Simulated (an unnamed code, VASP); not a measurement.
## BaTiO3 in VASP and in the unnamed code

```
Ba Ti O
1.0
     2.80869    1.62160    2.30218
    -2.80869    1.62160    2.30218
     0.00000   -3.24320    2.30218
Ba Ti O
1 1 3
Direct
  0.00000 0.00000 0.00000
  0.51400 0.51400 0.51400
  0.49160 0.49160 0.98150
  0.49160 0.98150 0.49160
  0.98150 0.49160 0.49160
```

Change from the starting cell: volume scaled by 0.98.

Alike in both runs: task single point; functional PBE; k mesh 9 × 9 × 9; occupations fermi-dirac, width 0.05 eV; no spin polarisation.

|  | VASP | unnamed code |
| --- | --- | --- |
| version | VASP 6.6.1 | unnamed code |
| potentials or method | VASP PAW PBE potentials, release 64 (Ba_sv, Ti_sv, O), cutoff 520 eV | all-electron LAPW, scalar-relativistic |

|  | VASP | unnamed code | unnamed code less VASP |
| --- | --- | --- | --- |
| gap on the k mesh at the Fermi level (eV) | 2.44 | 2.49 | +0.052 |
| pressure (GPa) | 10.7 | 8.8 | -1.94 |
| traceless stress, the component that is largest in VASP (GPa) | -0.38 | -0.32 | +0.050 |
| rms of the force components (eV/Å) | 0.187 | 0.162 | -0.0253 |

Atom by atom the forces differ by 0.030 eV/Å (rms over components). The unnamed code ran all-electron here, and VASP with PAW potentials.

Spin-orbit coupling is off throughout.

How long it took:

- unnamed code: 156 s of wall time on 2 threads of an Arm Neoverse V1, started by `dft run input.yaml --threads 2 --pin off --max-ram 6144MiB --backend cpu --events-out ev --progress --plain --runs-dir out`.

Each run was timed once on a host shared with other jobs, which can slow it. A run may also have computed things that aren't shown. The unnamed code was a development build. These times show the scale of the cost.
